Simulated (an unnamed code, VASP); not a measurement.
One calculation of Cu, two programs

```
Cu
1.0
    -0.12471    2.04889    1.78164
     1.51440   -0.12471    1.78164
     1.38968    1.92417    0.00000
Cu
1
Cartesian
  0.0000 0.0000 0.0000
```

Change from the starting cell: engineering shear strain xy -0.1400, strain +e along x and -e along y -0.1500.

Alike in both runs: task single point; functional PBEsol; k mesh 22 × 22 × 22; occupations gaussian, width 0.15 eV; no spin polarisation.

|  | VASP | unnamed code |
| --- | --- | --- |
| version | VASP 6.6.1 | unnamed code |
| potentials or method | VASP PAW PBE potentials, release 64 (Cu) | scalar-relativistic, plane waves, PAW |
| plane-wave cutoff (eV) | 520 | 520 |
| valence electrons in the cell | 11 | 19 |

The unnamed code gave:

- gap on the k mesh at the Fermi level (eV): none
- pressure (GPa): 10.5
- traceless stress, the component that is largest in VASP (GPa): -11.88

Problem. Which values does VASP return?

Solution. gap on the k mesh at the Fermi level (eV): none; pressure (GPa): 11.1; traceless stress, the component that is largest in VASP (GPa): -11.78.

VASP's potentials were made for PBE, not for PBEsol, and the unnamed code warns of the same on its side. A gap of «none» marks a metal or a gap that the smearing closes. VASP's potentials hold 11 valence electrons a cell and the unnamed code's 19, so a difference there can come from the potentials and not from the codes.

Run times:

- unnamed code: 64 s of wall time on 1 thread of an Arm Neoverse N1, started by `dft run input.yaml --threads 1 --pin off --max-ram 2048MiB --backend cpu --events-out ev --progress --plain --runs-dir out`.

Each run was timed once on a shared host, so it is rough. A run may also have computed things that aren't shown. The unnamed code was a development build. These times show the scale of the cost.
